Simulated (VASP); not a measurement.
A run of VASP 6.6.1 is set up as follows.

The input INCAR:

```
  PREC = Accurate
  ENCUT = 520
  EDIFF = 1E-6
  ISMEAR = -1
  SIGMA = 0.08
  LREAL = F
  LASPH = T
  NELM = 80
  ALGO = Normal
  ISIF = 2
  LWAVE = F
  LCHARG = F
  NBANDS = 33
```

File KPOINTS:

```
regular mesh
0
Gamma
  13 13 13
```

The input POSCAR:

```
TiO2
1.0
   -1.8735750000      1.8735750000      4.7570000000
    1.8735750000     -1.8735750000      4.7570000000
    1.8735750000      1.8735750000     -4.7570000000
Ti O
2 4
Direct
    0.0000000000      0.0000000000      0.0000000000
    0.7500000000      0.2500000000      0.5000000000
    0.2066000000      0.2066000000      0.0000000000
    0.9566000000      0.4566000000      0.5000000000
    0.5434000000      0.0434000000      0.5000000000
    0.7934000000      0.7934000000      0.0000000000
```

Potentials or basis: VASP PAW LDA potentials, release 64 (Ti_sv, O).

Run with:

```sh
$ cat potpaw_LDA.64/Ti_sv/POTCAR potpaw_LDA.64/O/POTCAR > POTCAR
$ mpirun -np 1 vasp_std > vasp.out
```

(1) What does it give for the largest force?

(2) Estimate the band gap on the k mesh.

(3) Predict the pressure.

Answers

(1) 0.133 eV/Å.

(2) 2.10 eV (least direct gap 2.41 eV).

(3) -0.4 GPa.

Caveat: the cell differs from its parent crystal (equal xx and yy strain of -1 %).

The LDA single point behind this (6 atoms in its input) took 7.8 min (wall time) on one MPI rank of Intel Xeon 8481C. The host was shared, so the time is rough.
